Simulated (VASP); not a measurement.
# SnO3 (I4/mmm) in VASP: single point with PBE

Aim: the single point of SnO3 with PBE.

Program: VASP 6.6.1. These are calculated values, not measurements. Logs are shortened: lines on timing, memory, paths and dates and some standing lists are left out, and cuts for length are marked.

### Step 1. The cell of the first run

The structure is tetragonal, space group I4/mmm (No. 139). The conventional cell has a = 3.799 Å, b = 3.799 Å, c = 5.443 Å, α = 90.00°, β = 90.00°, γ = 90.00°. Within 3.1 Å of Sn (site symmetry 4/mmm) lie 14 O at 2.34 to 2.72 Å. O (site symmetry -4m2) has 4 Sn at 2.34 Å and 10 O at 2.34 to 2.72 Å within 3.1 Å. O (site symmetry 4/mmm) has 8 O at 2.34 Å and 6 Sn at 2.69 to 2.72 Å within 3.1 Å.

The cell was generated, and may not be a known phase.

### Step 2. Single point, PBE

The input, INCAR:

```
SYSTEM = SnO3
PREC     = Accurate       ! precision mode
ENCUT    = 600            ! plane-wave cutoff, eV
EDIFF    = 1E-6           ! SCF threshold, eV
ISMEAR   = 0              ! smearing method
SIGMA    = 0.2            ! smearing width, eV
LREAL    = .FALSE.        ! projectors in reciprocal space
LASPH    = .TRUE.         ! aspherical terms in the spheres
NELM     = 120            ! most SCF steps
ALGO     = Normal         ! electronic algorithm
ISIF     = 2              ! what is computed and relaxed
LWAVE    = .FALSE.        ! write WAVECAR
LCHARG   = .FALSE.        ! write CHGCAR
GGA      = PE             ! functional
NBANDS   = 24             ! bands
GGA_COMPAT= .FALSE.
```

The input, KPOINTS:

```
Automatic mesh
0
G
  7 7 7
  0 0 0
```

The input, POSCAR:

```
SnO3
1.0
   -1.8996296356      1.8996296356      2.7216626842
    1.8996296356     -1.8996296356      2.7216626842
    1.8996296356      1.8996296356     -2.7216626842
Sn O
1 3
Direct
    0.0000000000      0.0000000000      0.0000000000
    0.7500000000      0.2500000000      0.5000000000
    0.2500000000      0.7500000000      0.5000000000
    0.5000000000      0.5000000000      0.0000000000
```

Potentials or basis: VASP PAW PBE potentials, release 64 (Sn_d, O).

Run with:

```sh
$ cat potpaw_PBE.64/Sn_d/POTCAR potpaw_PBE.64/O/POTCAR > POTCAR
$ mpirun -np 1 vasp_std > vasp.out
```

OUTCAR:

```text
SYSTEM = SnO3
   PREC = Accurate
   ENCUT = 600
   EDIFF = 1E-6
   ISMEAR = 0
   LREAL = .FALSE.
   LASPH = .TRUE.
   NELM = 120
   ISIF = 2
   GGA = PE

 ion  position               nearest neighbor table
   1  0.000  0.000  0.000-   2 2.34   3 2.34   2 2.34   3 2.34   2 2.34   3 2.34   2 2.34   3 2.34
                             4 2.69   4 2.69   4 2.69   4 2.69   4 2.72   4 2.72
   2  0.750  0.250  0.500-   1 2.34   1 2.34   1 2.34   1 2.34
   3  0.250  0.750  0.500-   1 2.34   1 2.34   1 2.34   1 2.34
   4  0.500  0.500  0.000-   1 2.69   1 2.69   1 2.69   1 2.69   1 2.72   1 2.72

  LATTYP: Found a body centered tetragonal cell.
 ALAT       =     3.7992592712
 C/A-ratio  =     1.4327333251

  Lattice vectors:

 A1 = (  -1.8996296356,   1.8996296356,   2.7216626842)
 A2 = (   1.8996296356,  -1.8996296356,   2.7216626842)
 A3 = (   1.8996296356,   1.8996296356,  -2.7216626842)

Analysis of symmetry for initial positions (statically):
=====================================================================
 Subroutine PRICEL returns:
 Original cell was already a primitive cell.

 Routine SETGRP: Setting up the symmetry group for a
 body centered tetragonal supercell.

 Subroutine GETGRP returns: Found 16 space group operations
 (whereof 16 operations were pure point group operations)
 out of a pool of 16 trial point group operations.

The static configuration has the point symmetry D_4h.

Analysis of symmetry for dynamics (positions and initial velocities):
=====================================================================
 Subroutine PRICEL returns:
 Original cell was already a primitive cell.

 Routine SETGRP: Setting up the symmetry group for a
 body centered tetragonal supercell.

 Subroutine GETGRP returns: Found 16 space group operations
 (whereof 16 operations were pure point group operations)
 out of a pool of 16 trial point group operations.

The dynamic configuration has the point symmetry D_4h.

 Subroutine INISYM returns: Found 16 space group operations
 (whereof 16 operations are pure point group operations),
 and found     1 'primitive' translations

----------------------------------------------------------------------------------------

                                     Primitive cell

  volume of cell :      39.2855

  direct lattice vectors                    reciprocal lattice vectors
    -1.899629636  1.899629636  2.721662684     0.000000000  0.263209202  0.183711230
     1.899629636 -1.899629636  2.721662684     0.263209202  0.000000000  0.183711230
     1.899629636  1.899629636 -2.721662684     0.263209202  0.263209202  0.000000000

  length of vectors
     3.824216687  3.824216687  3.824216687     0.320981152  0.320981152  0.372234023

  position of ions in fractional coordinates (direct lattice)
     0.000000000  0.000000000  0.000000000
     0.750000000  0.250000000  0.500000000
     0.250000000  0.750000000  0.500000000
     0.500000000  0.500000000  0.000000000

  ion indices of the primitive-cell ions
   primitive index   ion index
                 1           1
                 2           2
                 3           3
                 4           4

----------------------------------------------------------------------------------------

 KPOINTS: Automatic mesh

Automatic generation of k-mesh.
 Grid dimensions read from file:
 generate k-points for:    7    7    7

 Generating k-lattice:

  Cartesian coordinates                     Fractional coordinates (reciprocal lattice)
     0.000000000  0.037601315  0.026244461     0.142857143 -0.000000000  0.000000000
     0.037601315  0.000000000  0.026244461    -0.000000000  0.142857143  0.000000000
     0.037601315  0.037601315  0.000000000     0.000000000  0.000000000  0.142857143

  Length of vectors
     0.045854450  0.045854450  0.053176289

  Shift w.r.t. Gamma in fractional coordinates (k-lattice)
     0.000000000  0.000000000  0.000000000

 Subroutine IBZKPT returns following result:
 ===========================================

 Found     40 irreducible k-points:

 Following reciprocal coordinates:
            Coordinates               Weight
  0.000000  0.000000  0.000000      1.000000
  0.142857  0.000000 -0.000000      8.000000
  0.285714  0.000000 -0.000000      8.000000
  0.428571 -0.000000  0.000000      8.000000
  0.142857  0.142857 -0.000000      8.000000
  0.285714  0.142857  0.000000     16.000000
[... 16 lines left out ...]
 -0.142857  0.285714  0.142857      8.000000
 -0.428571  0.428571  0.142857      8.000000
 [... further k-points ...]
   k-points           NKPTS =     40   k-points in BZ     NKDIM =     40   number of bands    NBANDS=     24
   number of dos      NEDOS =    301   number of ions     NIONS =      4
   total plane-waves  NPLWV =  32768
   dimension x,y,z NGX =    32 NGY =   32 NGZ =   32
   dimension x,y,z NGXF=    64 NGYF=   64 NGZF=   64
   ions per type =               1   3
   NGX,Y,Z   is equivalent  to a cutoff of  13.91, 13.91, 13.91 a.u.
   NGXF,Y,Z  is equivalent  to a cutoff of  27.82, 27.82, 27.82 a.u.
 SYSTEM =  SnO3
   PREC   = accura    normal or accurate (medium, high low for compatibility)
   ISTART =      0    job   : 0-new  1-cont  2-samecut
   ICHARG =      2    charge: 1-file 2-atom 10-const
   ISPIN  =      1    spin polarized calculation?
   LNONCOLLINEAR =      F non collinear calculations
   LSORBIT =      F    spin-orbit coupling
   LASPH  =      T    aspherical Exc in radial PAW
   ENCUT  =  600.0 eV  44.10 Ry    6.64 a.u.   7.64  7.64  7.64*2*pi/ulx,y,z
   NELM   =    120;   NELMIN=  2; NELMDL= -5     # of ELM steps
   EDIFF  = 0.1E-05   stopping-criterion for ELM
   LREAL  =      F    real-space projection
   EDIFFG = 0.1E-04   stopping-criterion for IOM
   NSW    =      0    number of steps for IOM
   IBRION =     -1    ionic relax: 0-MD 1-quasi-New 2-CG
   NFREE  =      0    steps in history (QN), initial steepest desc. (CG)
   ISIF   =      2    stress and relaxation
   ISYM   =      2    0-nonsym 1-usesym 2-fastsym
   POTIM  = 0.5000    time-step for ionic-motion
   TEBEG  =    0.0;   TEEND  =   0.0 temperature during run
   PSTRESS=    0.0 pullay stress
   NELECT =      32.0000    total number of electrons
   NUPDOWN=      -1.0000    fix difference up-down
   EMIN   =  10.00;   EMAX   =-10.00  energy-range for DOS
   EFERMI =   0.00;   METHOD = LEGACY
   ISMEAR =     0;   SIGMA  =   0.20  broadening in eV -4-tet -1-fermi 0-gaus
   EFERMI_NEDOS =   21; number of points for ismear=-14 and -15
   IALGO  =     38    algorithm
   IMIX   =      4    mixing-type and parameters
     AMIX     =   0.40;   BMIX     =  1.00
     AMIX_MAG =   1.60;   BMIX_MAG =  1.00
  volume/ion in A,a.u.               =       9.82        66.28
  Fermi-wavevector in a.u.,A,eV,Ry     =   1.528906  2.889213 31.804345  2.337553
  Thomas-Fermi vector in A             =   2.636600
   LORBIT       =      0    0 simple, 1 ext, 2 COOP (PROOUT), +10 PAW based schemes
   GGA     = PE    functional components
   LHFCALC =     F    Hartree Fock is set to
   AEXX    =    0.0000 exact exchange contribution
   IVDW    =     0    specifies the selected vdW correction
   LEPSILON=     F    determine dielectric tensor
   LRPA    =     F    only Hartree local field effects (RPA)
 non-spin polarized calculation
 Gauss-broadening in eV      SIGMA  =   0.20
  energy-cutoff  :      600.00
  volume of cell :       39.29
 maximum number of plane-waves:      1331
   NGX = 15   NGY = 15   NGZ = 15

 number of electron      31.9999998 magnetization

 Free energy of the ion-electron system (eV)
  ---------------------------------------------------
  ext. energy  EPLUGINS =         0.00000000
  ---------------------------------------------------
  free energy    TOTEN  =       -18.47945806 eV

  energy without entropy =      -18.36534885  energy(sigma->0) =      -18.42240346

 E-fermi :   7.3328     XC(G=0): -12.4053

 val. band max:        7.3308576642   @ k =  -0.2857   0.4286   0.2857
 cond. band min:       7.3399332089   @ k =  -0.1429   0.4286   0.1429
 fundamental gap:      0.0090755447
 Fermi energy:         7.3327825886

 k-point     1 :       0.0000    0.0000    0.0000
  band No.  band energies     occupation
      1     -13.5864      2.00000
      2     -13.5812      2.00000
      3     -13.5812      2.00000
      4     -13.5071      2.00000
      5     -13.5058      2.00000
      6     -12.6705      2.00000
[... 16 lines left out ...]
     23      20.5655      0.00000
     24      26.7914      0.00000

 k-point     2 :       0.1429    0.0000   -0.0000
  band No.  band energies     occupation
      1     -13.6237      2.00000
      2     -13.5771      2.00000
      3     -13.5739      2.00000
      4     -13.5077      2.00000
      5     -13.5071      2.00000
      6     -12.4760      2.00000
[... 16 lines left out ...]
     23      21.2944      0.00000
     24      26.5181      0.00000

 k-point     3 :       0.2857    0.0000   -0.0000
  band No.  band energies     occupation
      1     -13.7244      2.00000
      2     -13.5663      2.00000
      3     -13.5631      2.00000
      4     -13.5042      2.00000
      5     -13.5032      2.00000
      6     -11.9062      2.00000
[... 16 lines left out ...]
     23      22.9485      0.00000
     24      25.8850      0.00000
[... 514 lines left out ...]
 k-point    23 :      -0.1429    0.2857    0.1429
  band No.  band energies     occupation
      1     -13.7390      2.00000
      2     -13.5978      2.00000
      3     -13.5520      2.00000
      4     -13.5127      2.00000
      5     -13.5118      2.00000
      6     -11.4739      2.00000
[... 16 lines left out ...]
     23      24.4049      0.00000
     24      25.8374      0.00000

 k-point    24 :      -0.4286    0.4286    0.1429
  band No.  band energies     occupation
      1     -13.8167      2.00000
      2     -13.5931      2.00000
      3     -13.5905      2.00000
      4     -13.5062      2.00000
      5     -13.4925      2.00000
      6     -10.5067      2.00000
[... 16 lines left out ...]
     23      23.3096      0.00000
     24      23.7377      0.00000

 [... further k-points ...]

------------------------ aborting loop because EDIFF is reached ----------------------------------------

  FORCE on cell =-STRESS in cart. coord.  units (eV):
  Direction    XX          YY          ZZ          XY          YZ          ZX
  --------------------------------------------------------------------------------------
  -------------------------------------------------------------------------------------
  Total        0.1021775      0.1021775     -0.1635277      0.0000000     -0.0000000      0.0000000
  in kB        4.1670967      4.1670967     -6.6691404      0.0000000     -0.0000000      0.0000000
  external PRESSURE =       0.5550177 kB  Pullay stress =       0.0000000 kB

 VOLUME and BASIS-vectors are now :
 -----------------------------------------------------------------------------
  energy-cutoff  :      600.00
  volume of cell :       39.29
      direct lattice vectors                 reciprocal lattice vectors
    -1.899629636  1.899629636  2.721662684     0.000000000  0.263209202  0.183711230
     1.899629636 -1.899629636  2.721662684     0.263209202  0.000000000  0.183711230
     1.899629636  1.899629636 -2.721662684     0.263209202  0.263209202  0.000000000

 POSITION                                       TOTAL-FORCE (eV/Angst)
 -----------------------------------------------------------------------------------
      0.00000      0.00000      0.00000         0.000000      0.000000     -0.000000
      0.00000      1.89963      1.36083        -0.000000     -0.000000     -0.000000
      1.89963      0.00000      1.36083        -0.000000      0.000000      0.000000
      0.00000      0.00000      2.72166         0.000000      0.000000     -0.000000
 -----------------------------------------------------------------------------------
    total drift:                               -0.000000     -0.000000     -0.000000

  FREE ENERGIE OF THE ION-ELECTRON SYSTEM (eV)
  ---------------------------------------------------
  free  energy   TOTEN  =       -18.4794580607 eV

  energy  without entropy=      -18.3653488508  energy(sigma->0) =      -18.42240346
```

Run time: 40 s. Hardware: 1 thread of Intel Xeon 8481C, shared host; peak memory 0.19 GiB.

What came out:

```
Free energy            : -18.4795 eV
Pressure               : 0.1 GPa
Band gap on the k mesh : zero (bands 16 and 17 overlap by 1.42 eV)
```

Caveat: spin-orbit coupling is left out, which moves the levels of the heavy elements.
